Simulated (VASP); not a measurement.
Set up this calculation in VASP 6.6.1, as the native input.

- Task: single point
- Functional: PBEsol
- Potentials or basis: VASP PAW PBE potentials, release 64 (W_sv, C_h)
- Cutoff: 1300 eV
- k mesh: 12 × 12 × 12
- Occupations: gaussian, width 0.15 eV
- Spin: no spin polarisation
- Dipole correction: no
- Further INCAR settings: ALGO = Normal; EDIFF = 1e-06; NBANDS = 16

The structure of WC lies in POSCAR:

```
WC
1.0
    2.8987933712      0.0000014952     -0.0000006402
   -1.4493953907      2.5104251006      0.0000039157
   -0.0000006246      0.0000040505      2.8274852247
W C
1 1
Direct
   -0.0000010773     -0.0000012231     -0.0000004473
    0.6666677440      0.3333345564      0.5000004473
```

The input as run:

INCAR

```
PREC     = Accurate       # precision mode
ENCUT    = 1300           # plane-wave cutoff, eV
EDIFF    = 1E-6           # SCF threshold, eV
ISMEAR   = 0              # smearing method
SIGMA    = 0.15           # smearing width, eV
LREAL    = False          # projectors in reciprocal space
LASPH    = True           # aspherical terms in the spheres
NELM     = 120            # most SCF steps
ALGO     = Normal         # electronic algorithm
ISIF     = 2              # what is computed and relaxed
LWAVE    = False          # write WAVECAR
LCHARG   = False          # write CHGCAR
GGA      = PS             # functional
NBANDS   = 16             # bands
GGA_COMPAT= False
```

KPOINTS

```
regular mesh
0
Gamma
  12 12 12
```

Potentials or basis: VASP PAW PBE potentials, release 64 (W_sv, C_h).

Launch:

```sh
$ cat potpaw_PBE.64/W_sv/POTCAR potpaw_PBE.64/C_h/POTCAR > POTCAR
$ mpirun -np 1 vasp_std > vasp.out
```

Results of the run:

| Property | Result |
| --- | --- |
| Pressure | 1.2 GPa |
| Band gap on the k mesh | zero (bands 9 and 10 overlap by 1.23 eV) |

Caveat: the PAW data sets were made with another functional, which shifts forces and pressure a little; spin-orbit coupling is left out, which moves the levels of the heavy elements.

It took 3 min on 1 thread of Intel(R) Xeon(R) Platinum 8259CL CPU @ 2.50GHz (Skylake/Cascade Lake) (shared host), peak memory 0.34 GiB.
